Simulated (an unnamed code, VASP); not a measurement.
**ZrO2 in VASP and in the unnamed code**

```
Zr O
1.0
     0.00000    2.54472    2.54472
     2.54472    0.00000    2.54472
     2.54472    2.54472    0.00000
Zr O
1 2
Direct
  0.94105 0.05895 0.94105
  0.25000 0.25000 0.25000
  0.75000 0.75000 0.75000
```

Alike in both runs: task single point; functional r2SCAN; k mesh 8 × 8 × 8; occupations gaussian, width 0.05 eV; no spin polarisation.

|  | VASP | unnamed code |
| --- | --- | --- |
| version | VASP 6.6.1 | unnamed code |
| potentials or method | VASP PAW PBE potentials, release 64 (Zr_sv, O), cutoff 660 eV | scalar-relativistic, plane waves, PAW |
| valence electrons in the cell | 24 | 24 |

VASP gave:

* gap on the k mesh at the Fermi level (eV): 3.71
* least direct gap on the mesh (eV): 3.81
* pressure (GPa): 9.8
* traceless stress, the component that is largest in VASP (GPa): -1.43
* rms of the force components (eV/Å): 1.001

Which values does the unnamed code return?

gap on the k mesh at the Fermi level (eV): 3.73; least direct gap on the mesh (eV): 3.82; pressure (GPa): 9.7; traceless stress, the component that is largest in VASP (GPa): -1.31; rms of the force components (eV/Å): 0.978.

VASP's potentials were made for PBE, not for r2SCAN. Atom by atom the forces differ by 0.023 eV/Å (rms over components).

Run times:

- unnamed code: 6.9 s of wall time on 2 threads of an Intel Xeon at 2.5 GHz (Skylake/Cascade Lake), started by `dft run input.yaml --threads 2 --pin off --max-ram 5120MiB --backend cpu --events-out ev --progress --plain --runs-dir out`.

Each time is that of a single run on a host shared with other jobs, which can slow it. A time includes anything else that the run computed. The unnamed code was a development build. These times show the scale of the cost.
